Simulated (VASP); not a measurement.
A run of VASP 6.6.1 is set up as follows.

The input INCAR:

```
SYSTEM = Si
ALGO = Normal ; EDIFF = 1E-6
ENCUT = 400 ; GGA = PE
GGA_COMPAT = .FALSE. ; ISIF = 2
ISMEAR = -1 ; IVDW = 12
LASPH = .TRUE. ; LCHARG = .FALSE.
LREAL = .FALSE. ; LWAVE = .FALSE.
NBANDS = 48 ; NELM = 120
PREC = Accurate ; SIGMA = 0.02
```

KPOINTS

```
k-points
0
G
  2 2 2
  0 0 0
```

POSCAR

```
Si
1.0
    0.0000000000      5.4300000000      5.4300000000
    5.4300000000      0.0000000000      5.4300000000
    5.4300000000      5.4300000000      0.0000000000
Si
17
Direct
   -0.0141216390     -0.0141872007      0.0371205341
    0.1264971455      0.1267746777      0.1288067219
    0.0045510129      0.0051473297      0.5076222836
    0.1095862799      0.1092892265      0.6661142726
    0.0033545120      0.4987767956     -0.0061887661
    0.1270568140      0.6126999079      0.1281595764
    0.0054751381      0.4769167587      0.5069552486
    0.1342677716      0.6191565378      0.6219567219
    0.4985783610      0.0035584715     -0.0058816759
    0.6126909761      0.1269782689      0.1286344383
    0.4772543278      0.0053655617      0.5074040516
    0.6189313076      0.1345071823      0.6222127072
    0.4989965009      0.4989259669     -0.0063023941
    0.6296790055      0.6298734807      0.1057285451
    0.5050497238      0.5052451197      0.4794127072
    0.6193461326      0.6193682320      0.6218391344
    0.8558121547      0.8551898711      0.4278042357
```

Potentials or basis: VASP PAW PBE potentials, release 64 (Si).

Run with:

```console
$ cat potpaw_PBE.64/Si/POTCAR > POTCAR
$ mpirun -np 1 vasp_std > vasp.out
```

Task: What does it give for the pressure?

Result: 2.1 GPa.

Task: Predict the largest force.

Result: 0.281 eV/Å.

Task: Predict the band gap on the k mesh.

Result: Zero (bands 34 and 35 overlap by 0.14 eV).

Forces in eV/Å, atoms in the order of the input:
```
Si  -0.090 -0.091  0.096
Si  -0.005 -0.004 -0.035
Si  -0.021 -0.016 -0.092
Si  -0.065 -0.064  0.064
Si   0.021  0.028 -0.025
Si   0.036 -0.005  0.003
Si   0.101 -0.017  0.017
Si   0.024  0.026 -0.024
Si   0.029  0.021 -0.024
Si  -0.006  0.035  0.003
Si  -0.019  0.096  0.017
Si   0.025  0.025 -0.024
Si   0.021  0.022 -0.027
Si   0.041  0.040 -0.040
Si   0.043  0.044 -0.041
Si   0.021  0.025 -0.031
Si  -0.157 -0.165  0.165
```

Caveat: the k points lie up to 0.50 Å⁻¹ apart.

The PBE+D3(BJ) single point behind this (17 atoms in its input) took 80 s of wall time on one MPI rank of Intel Xeon 8481C. The host was shared with other jobs.
